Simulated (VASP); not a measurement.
AlGa3Sb2, 6 atoms in the cell. The structure is tetragonal, space group P-4m2 (No. 115). Conventional cell: a = 4.834 Å, b = 4.834 Å, c = 7.017 Å, α = 90.00°, β = 90.00°, γ = 90.00°. Al (site symmetry -4m2) has 4 Sb at 2.88 Å and 6 Ga at 3.42 to 3.51 Å within 3.8 Å. Within 3.8 Å of Ga (site symmetry -4m2) lie 4 Sb at 2.88 Å and 4 Al at 3.42 Å and 2 Ga at 3.51 Å. Within 4.1 Å of Ga (site symmetry -4m2) lie 4 Sb at 3.10 Å and 4 Ga at 3.42 Å and 2 Al at 3.51 Å. Ga (site symmetry -4m2) has 4 Sb at 3.10 Å and 6 Ga at 3.42 to 3.51 Å within 4.1 Å. Within 3.8 Å of Sb (site symmetry 2mm) lie 2 Al at 2.88 Å and 6 Ga at 2.88 to 3.10 Å. 

```yaml
Program: VASP 6.6.1
Task: single point
Functional: PBE
Potentials_or_basis: VASP PAW PBE potentials, release 64 (Al, Ga_d, Sb)
Cutoff: 500 eV
k_mesh: 4 × 4 × 3
Occupations: gaussian, width 0.2 eV
Spin: no spin polarisation
Dipole_correction: no
Further_INCAR_settings: ALGO = Normal; EDIFF = 1e-06; NBANDS = 35
```

Potentials or basis: VASP PAW PBE potentials, release 64 (Al, Ga_d, Sb).

The run is started by

```sh
$ cat potpaw_PBE.64/Al/POTCAR potpaw_PBE.64/Ga_d/POTCAR potpaw_PBE.64/Sb/POTCAR > POTCAR
$ mpirun -np 1 vasp_std > vasp.out
```

Hardware: 1 thread of Intel Xeon 8481C, on a shared host.

Problem. Estimate the wall time of this run.

Solution. Wall time 98 s on 1 thread of Intel Xeon 8481C, with other jobs on the host, peak memory 0.27 GiB. Counts: scf iterations 14, k points 12.
